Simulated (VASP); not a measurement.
# Al3B2Sb (P3m1) in VASP: notebook, part 2 of 2

VASP 6.6.1. Earlier steps stand in the parts before.

## Step 3: Relaxation of cell and atoms, PBE

This run uses another cell than the first one, of 14.68 Å³/atom, 0.997 times its volume.

INCAR

```
  PREC = Accurate
  ENCUT = 600
  EDIFF = 1E-7
  ISMEAR = 0
  SIGMA = 0.2
  LREAL = False
  LASPH = True
  NELM = 60
  ALGO = Normal
  ISIF = 3
  LWAVE = False
  LCHARG = False
  GGA = PE
  IBRION = 2
  NSW = 36
  EDIFFG = -0.08
```

KPOINTS

```
Automatic mesh
0
Gamma
  6 6 2
```

POSCAR

```
Al3B2Sb
1.0
    3.1500000000      0.0000000000      0.0000000000
   -1.5750000000      2.7279800200      0.0000000000
    0.0000000000      0.0000000000     10.2500000000
Al B Sb
3 2 1
Direct
    0.0000000000      0.0000000000      0.1650000000
    0.0000000000      0.0000000000      0.8350000000
    0.6666666700      0.3333333300      0.5800000000
    0.3333333300      0.6666666700      0.0000000000
    0.6666666700      0.3333333300      0.0000000000
    0.3333333300      0.6666666700      0.3700000000
```

Potentials or basis: VASP PAW PBE potentials, release 64 (Al, B, Sb).

The run is started by

```bash
cat potpaw_PBE.64/Al/POTCAR potpaw_PBE.64/B/POTCAR potpaw_PBE.64/Sb/POTCAR > POTCAR
mpirun -np 1 vasp_std > vasp.out
```

OUTCAR:

```text
PREC = Accurate
   ENCUT = 600
   EDIFF = 1E-7
   ISMEAR = 0
   LREAL = False
   LASPH = True
   NELM = 60
   ISIF = 3
   GGA = PE
   IBRION = 2
   NSW = 36
   EDIFFG = -0.08

 ion  position               nearest neighbor table
   1  0.000  0.000  0.165-   4 2.48   5 2.48   4 2.48   5 2.48   5 2.48   4 2.48   6 2.78   6 2.78
                             6 2.78
   2  0.000  0.000  0.835-   4 2.48   5 2.48   4 2.48   5 2.48   5 2.48   4 2.48   3 3.18   3 3.18
                             3 3.18
   3  0.667  0.333  0.580-   6 2.82   6 2.82   6 2.82   2 3.18   2 3.18   2 3.18
   4  0.333  0.667  0.000-   5 1.82   5 1.82   5 1.82   1 2.48   2 2.48   2 2.48   1 2.48   2 2.48
                             1 2.48
   5  0.667  0.333  0.000-   4 1.82   4 1.82   4 1.82   1 2.48   2 2.48   1 2.48   2 2.48   1 2.48
                             2 2.48
   6  0.333  0.667  0.370-   1 2.78   1 2.78   1 2.78   3 2.82   3 2.82   3 2.82

  LATTYP: Found a hexagonal cell.
 ALAT       =     3.1500000000
 C/A-ratio  =     3.2539682540

  Lattice vectors:

 A1 = (   3.1500000000,   0.0000000000,   0.0000000000)
 A2 = (  -1.5750000000,   2.7279800200,   0.0000000000)
 A3 = (   0.0000000000,   0.0000000000,  10.2500000000)

Analysis of symmetry for initial positions (statically):
=====================================================================
 Subroutine PRICEL returns:
 Original cell was already a primitive cell.

 Routine SETGRP: Setting up the symmetry group for a
 hexagonal supercell.

 Subroutine GETGRP returns: Found  6 space group operations
 (whereof  6 operations were pure point group operations)
 out of a pool of 24 trial point group operations.

The static configuration has the point symmetry C_3v.

Analysis of symmetry for dynamics (positions and initial velocities):
=====================================================================
 Subroutine PRICEL returns:
 Original cell was already a primitive cell.

 Routine SETGRP: Setting up the symmetry group for a
 hexagonal supercell.

 Subroutine GETGRP returns: Found  6 space group operations
 (whereof  6 operations were pure point group operations)
[... 128 lines left out ...]
   LEPSILON=     F    determine dielectric tensor
   LRPA    =     F    only Hartree local field effects (RPA)
 conjugate gradient relaxation of ions
 non-spin polarized calculation
 Gauss-broadening in eV      SIGMA  =   0.20
  energy-cutoff  :      600.00
  volume of cell :       88.08
 maximum number of plane-waves:      2969
 NGX is ok and might be reduce to    28
   NGX = 13   NGY = 13   NGZ = 41

--------------------------------------- Ionic step        1  -------------------------------------------

 number of electron      20.0000000 magnetization

 Free energy of the ion-electron system (eV)
  ---------------------------------------------------
  ext. energy  EPLUGINS =         0.00000000
  ---------------------------------------------------
  free energy    TOTEN  =       -27.18323506 eV

  energy without entropy =      -27.15357136  energy(sigma->0) =      -27.16840321

------------------------ aborting loop because EDIFF is reached ----------------------------------------

  FORCE on cell =-STRESS in cart. coord.  units (eV):
  Direction    XX          YY          ZZ          XY          YZ          ZX
  --------------------------------------------------------------------------------------
  -------------------------------------------------------------------------------------
  Total       -1.3632712     -1.3632712      2.4867363     -0.0000000      0.0000000     -0.0000000
  in kB      -24.7980326    -24.7980326     45.2339700     -0.0000000      0.0000000     -0.0000000
  external PRESSURE =      -1.4540317 kB  Pullay stress =       0.0000000 kB
[... 101 lines left out ...]
  FREE ENERGIE OF THE ION-ELECTRON SYSTEM (eV)
  ---------------------------------------------------
  free  energy   TOTEN  =       -27.7157788894 eV

  energy  without entropy=      -27.6825001839  energy(sigma->0) =      -27.69913954

[... ionic steps 4 to 10 ...]

--------------------------------------- Ionic step       11  -------------------------------------------

 number of electron      20.0000000 magnetization

------------------------ aborting loop because EDIFF is reached ----------------------------------------
[... 75 lines left out ...]
--------------------------------------- Ionic step       13  -------------------------------------------

 number of electron      20.0000000 magnetization

 Free energy of the ion-electron system (eV)
  ---------------------------------------------------
  ext. energy  EPLUGINS =         0.00000000
  ---------------------------------------------------
  free energy    TOTEN  =       -27.93976439 eV

  energy without entropy =      -27.91014254  energy(sigma->0) =      -27.92495347

 E-fermi :   8.3681     XC(G=0): -10.5638

 val. band max:        8.2843502917   @ k =   0.3333   0.1667   0.5000
 cond. band min:       8.5025347117   @ k =   0.3333   0.3333   0.0000
 fundamental gap:      0.2181844201
 Fermi energy:         8.3680709992

 k-point     1 :       0.0000    0.0000    0.0000
  band No.  band energies     occupation
      1      -5.8363      2.00000
      2      -4.5521      2.00000
      3      -1.6597      2.00000
      4       0.7449      2.00000
      5       1.7574      2.00000
      6       6.5732      2.00000
      7       7.3638      2.00000
      8       7.3638      2.00000
      9       7.9920      1.99216
     10      12.3022      0.00000
     11      12.3022      0.00000
     12      14.4148      0.00000
     13      15.0440      0.00000
     14      15.0440      0.00000
[... 252 lines left out ...]
  FREE ENERGIE OF THE ION-ELECTRON SYSTEM (eV)
  ---------------------------------------------------
  free  energy   TOTEN  =       -27.9397643863 eV

  energy  without entropy=      -27.9101425447  energy(sigma->0) =      -27.92495347

 reached required accuracy - stopping structural energy minimisation
```

CONTCAR:

```text
Al3B2Sb
   1.00000000000000
     3.0789146118477579   -0.0000000000000000   -0.0000000000000000
    -1.5394573059238790    2.6664182681608217    0.0000000000000000
    -0.0000000000000000    0.0000000000000000   10.7802556228549804
  Al              B               Sb
     3     2     1
Direct
     0.0000000000000000    0.0000000000000000    0.1428141416396808
     0.0000000000000000    0.0000000000000000    0.8322830105743785
     0.6666666699999979    0.3333333300000021    0.6262574507713821
     0.3333333300000021    0.6666666699999979    0.9871773911243091
     0.6666666699999979    0.3333333300000021    0.9953755505080430
     0.3333333300000021    0.6666666699999979    0.3660924553822019

  0.00000000E+00  0.00000000E+00  0.00000000E+00
  0.00000000E+00  0.00000000E+00  0.00000000E+00
  0.00000000E+00  0.00000000E+00  0.00000000E+00
  0.00000000E+00  0.00000000E+00  0.00000000E+00
  0.00000000E+00  0.00000000E+00  0.00000000E+00
  0.00000000E+00  0.00000000E+00  0.00000000E+00
```

Run time: 3.3 min. Hardware: 1 thread of Intel Xeon 6975P-C (Granite Rapids), shared host; peak memory 0.26 GiB.

What came out:

```yaml
Free_energy: -27.9398 eV
Relaxed_volume: 14.75 Å³/atom
Relaxed_cell: a = 3.079 Å, b = 3.079 Å, c = 10.780 Å, α = 90.00°, β = 90.00°, γ = 120.00°
Space_group_after_relaxing_to_0.05_Å: P3m1 (No. 156)
Energy_gained_by_relaxing: 126.1 meV/atom
Ionic_steps: 13
Pressure_after_relaxing: -0.4 GPa
Largest_force_after_relaxing: 0.053 eV/Å
Band_gap_on_the_k_mesh: zero (band 10 reaches 12.30 eV, above the bottom of band 11 at 6.52 eV)
```

Forces in eV/Å, atoms in the order of the input:
```
Al   0.000  0.000 -0.034
Al   0.000  0.000  0.053
Al   0.000  0.000  0.026
B    0.000  0.000  0.022
B    0.000  0.000 -0.022
Sb   0.000  0.000 -0.045
```

The path:
| step | energy change (eV) | largest force (eV/Å) | pressure (GPa) | volume (Å³) |
| --- | --- | --- | --- | --- |
| 1 | 0.0000 | 2.0011 | -0.15 | 88.08 |
| 2 | -0.2989 | 1.3609 | -0.62 | 87.88 |
| 3 | -0.5325 | 1.1323 | 0.40 | 87.60 |
| 4 | -0.5128 | 0.7468 | 3.61 | 86.85 |
| 5 | -0.5989 | 0.5600 | 2.13 | 87.20 |
| 6 | -0.6123 | 0.6818 | 1.31 | 87.36 |
| 7 | -0.6779 | 0.4646 | -1.61 | 89.41 |
| 8 | -0.6792 | 0.4264 | -1.98 | 89.70 |
| 9 | -0.7271 | 0.2419 | -0.63 | 88.38 |
| 10 | -0.7370 | 0.2812 | 0.47 | 87.48 |
| 11 | -0.7520 | 0.2497 | 0.39 | 87.80 |
| 12 | -0.7520 | 0.2478 | 0.39 | 87.82 |
| 13 | -0.7565 | 0.0525 | -0.39 | 88.50 |

Final structure:
```yaml
crystal:
  lattice:
    - [3.07891, 0.00000, 0.00000]
    - [-1.53946, 2.66642, 0.00000]
    - [0.00000, 0.00000, 10.78026]
  atoms:
    - { symbol: Al, position: [0.00000, 0.00000, 0.14281] }
    - { symbol: Al, position: [0.00000, 0.00000, 0.83228] }
    - { symbol: Al, position: [0.66667, 0.33333, 0.62626] }
    - { symbol: B, position: [0.33333, 0.66667, 0.98718] }
    - { symbol: B, position: [0.66667, 0.33333, 0.99538] }
    - { symbol: Sb, position: [0.33333, 0.66667, 0.36609] }
```

Caveat: the k points lie up to 0.39 Å⁻¹ apart in the final cell; spin-orbit coupling is left out, which moves the levels of the heavy elements; the relaxation stopped at a loose force limit of 0.08 eV/Å, so its end isn't a converged minimum.

## Step 4: Single point, PBE

This run uses another cell than the first one, of 14.62 Å³/atom, 0.993 times its volume.

INCAR

```
PREC = Accurate
ENCUT = 520
EDIFF = 1E-7
ISMEAR = 0
SIGMA = 0.1
LREAL = F
LASPH = T
NELM = 60
ALGO = Normal
ISIF = 2
LWAVE = F
LCHARG = F
GGA = PE
NBANDS = 19
```

KPOINTS

```
regular mesh
0
Gamma
  12 12 4
```

POSCAR

```
Al3B2Sb
1.0
    3.0644336201      0.0000000000      0.0000000000
   -1.5322168100      2.6538773632      0.0000000000
    0.0000000000      0.0000000000     10.7879428656
Al B Sb
3 2 1
Direct
    0.0000000000      0.0000000000      0.1411892039
    0.0000000000      0.0000000000      0.8310820889
    0.6666666667      0.3333333333      0.6267352389
    0.3333333333      0.6666666667      0.9844192737
    0.6666666667      0.3333333333      0.9916862709
    0.3333333333      0.6666666667      0.3748879236
```

The run is started by

```bash
cat potpaw_PBE.64/Al/POTCAR potpaw_PBE.64/B/POTCAR potpaw_PBE.64/Sb/POTCAR > POTCAR
mpirun -np 1 vasp_std > vasp.out
```

It took 66 s on 1 thread of Intel Xeon 6975P-C (Granite Rapids), shared host; peak memory 0.27 GiB.

Results (log left out):

```yaml
Free_energy: -27.9781 eV
Pressure: 0.0 GPa
Largest_force: 0.013 eV/Å
Band_gap_on_the_k_mesh: zero (band 10 reaches 12.53 eV, above the bottom of band 11 at 6.67 eV)
```

Forces in eV/Å, atoms in the order of the input:
```
Al   0.000  0.000 -0.013
Al   0.000  0.000  0.007
Al   0.000  0.000  0.001
B    0.000  0.000 -0.001
B    0.000  0.000 -0.003
Sb   0.000  0.000  0.009
```

Levels at points of the mesh, in eV from the Fermi level:
| k point | band 8 | band 9 | band 10 | band 11 | band 12 | band 13 |
| --- | --- | --- | --- | --- | --- | --- |
| (0.00, 0.00, 0.00) | -1.06 | -0.72 | 3.95 | 3.95 | 5.94 | 6.68 |
| (0.50, 0.00, 0.00) | -2.99 | -2.44 | -2.20 | -0.97 | 2.26 | 2.42 |
| (0.00, 0.00, 0.50) | -1.06 | 1.82 | 3.27 | 3.95 | 3.95 | 6.67 |
| (0.50, 0.00, 0.50) | -3.84 | -3.27 | -0.70 | 0.48 | 0.86 | 1.06 |

Caveat: spin-orbit coupling is left out, which moves the levels of the heavy elements.

## Step 5: Single point, PBE

This run uses another cell than the first one, of 15.68 Å³/atom, 1.065 times its volume.

INCAR

```
SYSTEM = Al3B2Sb
  ALGO = Normal
  EDIFF = 1E-7
  ENCUT = 520
  GGA = PE
  ISIF = 2
  ISMEAR = 0
  LASPH = .TRUE.
  LCHARG = .FALSE.
  LREAL = .FALSE.
  LWAVE = .FALSE.
  NBANDS = 19
  NELM = 60
  PREC = Accurate
  SIGMA = 0.1
```

KPOINTS

```
k-points
0
G
  12 12 4
  0 0 0
```

POSCAR

```
Al3B2Sb
1.0
    3.5011803607      0.0000000000      0.0000000000
   -1.7505901804      3.0321111356      0.0000000000
    0.0000000000      0.0000000000      8.8641593988
Al B Sb
3 2 1
Direct
    0.6666666667      0.3333333333      0.3398228859
    0.6666666667      0.3333333333      0.0686299993
    0.0000000000      0.0000000000      0.8608820301
    0.3333333333      0.6666666667      0.9787318801
    0.3333333333      0.6666666667      0.1924997683
    0.0000000000      0.0000000000      0.5594334663
```

The run is started by

```bash
cat potpaw_PBE.64/Al/POTCAR potpaw_PBE.64/B/POTCAR potpaw_PBE.64/Sb/POTCAR > POTCAR
mpirun -np 1 vasp_std > vasp.out
```

Wall time 91 s (1 thread of Intel Xeon 6975P-C (Granite Rapids), shared host); peak memory 0.29 GiB.

Results (log left out):

```
Free energy            : -27.4754 eV
Pressure               : 0.0 GPa
Largest force          : 0.026 eV/Å
Band gap on the k mesh : zero (band 10 reaches 9.63 eV, above the bottom of band 11 at 5.01 eV)
```

Forces on the atoms (eV/Å):
```
Al   0.000  0.000 -0.025
Al   0.000  0.000  0.000
Al   0.000  0.000  0.026
B    0.000  0.000  0.001
B    0.000  0.000  0.004
Sb   0.000  0.000 -0.005
```

Stress tensor (GPa, compression positive):
```
-0.03  0.00  0.00
 0.00 -0.03  0.00
 0.00  0.00  0.12
```

Levels at points of the mesh, in eV from the Fermi level:
```
           k point  band 6  band 7  band 8  band 9  band 10  band 11  band 12  band 13  band 14  band 15
(0.00, 0.00, 0.00)   -1.66   -1.66    1.63    1.63     1.96     2.49     2.49     3.34     3.64     3.64
(0.50, 0.00, 0.00)   -5.46   -3.41   -2.93   -2.32    -0.35     0.44     0.44     0.56     0.82     3.12
(0.00, 0.00, 0.50)   -1.66   -1.66   -0.13    1.62     1.62     2.56     2.56     3.06     3.43     3.43
(0.50, 0.00, 0.50)   -4.76   -4.31   -3.40   -2.92    -0.62     0.72     0.91     1.14     2.58     3.10
```

Caveat: spin-orbit coupling is left out, which moves the levels of the heavy elements.

## Step 6: Single point, PBE

INCAR

```
PREC     = Accurate       # precision mode
ENCUT    = 520            # plane-wave cutoff, eV
EDIFF    = 1E-7           # SCF threshold, eV
ISMEAR   = 0              # smearing method
SIGMA    = 0.2            # smearing width, eV
LREAL    = F              # projectors in reciprocal space
LASPH    = T              # aspherical terms in the spheres
NELM     = 80             # most SCF steps
ALGO     = Normal         # electronic algorithm
ISIF     = 2              # what is computed and relaxed
LWAVE    = F              # write WAVECAR
LCHARG   = F              # write CHGCAR
GGA      = PE             # functional
NBANDS   = 32             # bands
```

KPOINTS

```
regular mesh
0
Gamma
  12 12 1
```

POSCAR

```
Al3B2Sb
1.0
    3.0644336201      0.0000000000      0.0000000000
   -1.5322168100      2.6538773632      0.0000000000
    0.0000000000      0.0000000000     21.5758857312
Al B Sb
6 4 2
Direct
    0.0000000000      0.0000000000      0.0705946020
    0.0000000000      0.0000000000      0.5705946020
    0.0000000000      0.0000000000      0.4155410444
    0.0000000000      0.0000000000      0.9155410444
    0.6666666667      0.3333333333      0.3133676195
    0.6666666667      0.3333333333      0.8133676195
    0.3333333333      0.6666666667      0.4922096369
    0.3333333333      0.6666666667      0.9922096369
    0.6666666667      0.3333333333      0.4958431355
    0.6666666667      0.3333333333      0.9958431355
    0.3333333333      0.6666666667      0.1874439618
    0.3333333333      0.6666666667      0.6874439618
```

Potentials or basis: VASP PAW PBE potentials, release 64 (Al, B, Sb).

The run is started by

```bash
cat potpaw_PBE.64/Al/POTCAR potpaw_PBE.64/B/POTCAR potpaw_PBE.64/Sb/POTCAR > POTCAR
mpirun -np 1 vasp_std > vasp.out
```

It took 97 s on 1 thread of Intel Xeon 6975P-C (Granite Rapids), shared host; peak memory 0.33 GiB.

Results (log left out):

| Quantity | Value |
| --- | --- |
| Free energy | -55.9233 eV |
| Pressure | 0.1 GPa |
| Largest force | 0.070 eV/Å |
| Band gap on the k mesh | zero (band 20 reaches 12.54 eV, above the bottom of band 21 at 7.05 eV) |

Forces in eV/Å, atoms in the order of the input:
```
Al   0.000  0.000 -0.070
Al   0.000  0.000 -0.070
Al   0.000  0.000  0.030
Al   0.000  0.000  0.030
Al   0.000  0.000  0.023
Al   0.000  0.000  0.023
B    0.000  0.000 -0.021
B    0.000  0.000 -0.021
B    0.000  0.000  0.002
B    0.000  0.000  0.002
Sb   0.000  0.000  0.036
Sb   0.000  0.000  0.036
```

Stress tensor (GPa, compression positive):
```
-0.35  0.00  0.00
 0.00 -0.35  0.00
 0.00  0.00  1.04
```

Levels at points of the mesh, in eV from the Fermi level:
| k point | band 16 | band 17 | band 18 | band 19 | band 20 | band 21 | band 22 | band 23 | band 24 | band 25 |
| --- | --- | --- | --- | --- | --- | --- | --- | --- | --- | --- |
| (0.00, 0.00, 0.00) | -0.99 | -0.67 | 1.87 | 3.33 | 4.02 | 4.02 | 4.02 | 4.02 | 6.00 | 6.71 |
| (0.50, 0.00, 0.00) | -3.22 | -2.94 | -2.38 | -2.15 | -0.91 | -0.65 | 0.54 | 0.92 | 1.12 | 2.33 |

Caveat: spin-orbit coupling is left out, which moves the levels of the heavy elements.

## Step 7: The runs side by side

```csv
task,cell,k mesh,cutoff (eV),smearing,gap on the mesh (eV),pressure (GPa),largest force (eV/Å)
single point,"a = 3.076, b = 3.076, c = 10.779 Å, angles 90.0, 90.0, 120.0°, 6 atoms",6 × 6 × 2,520,gaussian 0.2 eV,none,0.0,0.05
relaxation of cell and atoms,"relaxed from a = 3.150, b = 3.150, c = 10.250 Å, angles 90.0, 90.0, 120.0°, 6 atoms",6 × 6 × 2,600,gaussian 0.2 eV,none,-0.4,0.05
single point,"a = 3.064, b = 3.064, c = 10.788 Å, angles 90.0, 90.0, 120.0°, 6 atoms",12 × 12 × 4,520,gaussian 0.1 eV,none,0.0,0.01
single point,"a = 3.501, b = 3.501, c = 8.864 Å, angles 90.0, 90.0, 120.0°, 6 atoms",12 × 12 × 4,520,gaussian 0.1 eV,none,0.0,0.03
single point,"a = 3.064, b = 3.064, c = 21.576 Å, angles 90.0, 90.0, 120.0°, 12 atoms",12 × 12 × 1,520,gaussian 0.2 eV,none,0.1,0.07
```

Alike in all rows: level PBE; potentials or basis VASP PAW PBE potentials, release 64 (Al, B, Sb); no spin polarisation.

Caveats: some runs use coarse meshes; spin-orbit coupling is left out, which moves the levels of the heavy elements; the relaxation stopped at a loose force limit of 0.08 eV/Å, so its end isn't a converged minimum (some runs).

Total energies depend on the potentials used, so only differences within one code and one set of settings carry meaning.
